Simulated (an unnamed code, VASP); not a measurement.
GaAs: VASP beside the unnamed code

The input INCAR:

```
SYSTEM = GaAs
PREC     = Accurate       ! precision mode
ENCUT    = 400            ! plane-wave cutoff, eV
EDIFF    = 1E-8           ! SCF threshold, eV
ISMEAR   = -1             ! smearing method
SIGMA    = 0.05           ! smearing width, eV
LREAL    = .False.        ! projectors in reciprocal space
LASPH    = .True.         ! aspherical terms in the spheres
NELM     = 120            ! most SCF steps
ALGO     = Normal         ! electronic algorithm
ISIF     = 2              ! what is computed and relaxed
LWAVE    = .False.        ! write WAVECAR
LCHARG   = .False.        ! write CHGCAR
GGA      = PE             ! functional
LEFG     = .True.       
NBANDS   = 16             ! bands
GGA_COMPAT= .False.
```

File KPOINTS:

```
regular mesh
0
Gamma
  11 11 11
  0 0 0
```

File POSCAR:

```
GaAs
1.0
   -0.0282685000      2.8127157500      2.8127157500
    2.8127157500     -0.0282685000      2.8127157500
    2.8127157500      2.8127157500     -0.0282685000
Ga As
1 1
Direct
    0.0000000000      0.0000000000      0.0000000000
    0.7500000000      0.7500000000      0.7500000000
```

Input for the unnamed code:

```yaml
crystal:
  lattice:
    - [-0.0282685, 2.81271575, 2.81271575]
    - [2.81271575, -0.0282685, 2.81271575]
    - [2.81271575, 2.81271575, -0.0282685]
  atoms:
    - { symbol: Ga, position: [0.0, 0.0, 0.0] }
    - { symbol: As, position: [0.75, 0.75, 0.75] }
kpoints:
  mp_grid: { grid: [11, 11, 11] }
scf:
  occupations: { method: fermi_dirac, width: 0.05 }
hamiltonian:
  xc: pbe
  pseudopotentials: { kind: all_electron, datasets: crystal }
output:
  forces: true
  stress: true
  eigenvalues: true
  efg: { contact_densities: true }
```

Change from the starting cell: equal xy, yz and zx shear strains of -1 %, crystal datasets.

Alike in both runs: task electric field gradients; functional PBE; k mesh 11 × 11 × 11; occupations fermi-dirac, width 0.05 eV; no spin polarisation.

```csv
,VASP,unnamed code
version,VASP 6.6.1,unnamed code
potentials or method,"VASP PAW PBE potentials, release 64 (Ga_d, As), cutoff 400 eV","all-electron PAW with datasets made for the crystal, scalar-relativistic"
```

```tsv
	VASP	unnamed code	unnamed code less VASP
rms of the force components (eV/Å)	0.085	0.084	-0.0010
size of Vzz on the site where it differs most (V/Å²)	8.7	8.4	-0.25
```

Atom by atom the forces differ by 0.001 eV/Å (rms over components). The unnamed code ran all-electron here, and VASP with PAW potentials.

Cost of the runs:

|  | VASP | unnamed code |
| --- | --- | --- |
| wall time | not given | 13 s |
| run on | 1 core | 1 thread |
| processor | Intel Xeon Platinum 8559C (Emerald Rapids) | Intel Xeon 6975P-C (Granite Rapids) |
| launch command | `mpirun -np 1 vasp_std > vasp.out` | `dft run input.yaml --threads 1 --pin off --max-ram 3072MiB --backend cpu --events-out ev --progress --plain --runs-dir out` |

Each time is that of a single run on a shared host, so it is rough. A time includes anything else that the run computed. The unnamed code was a development build.
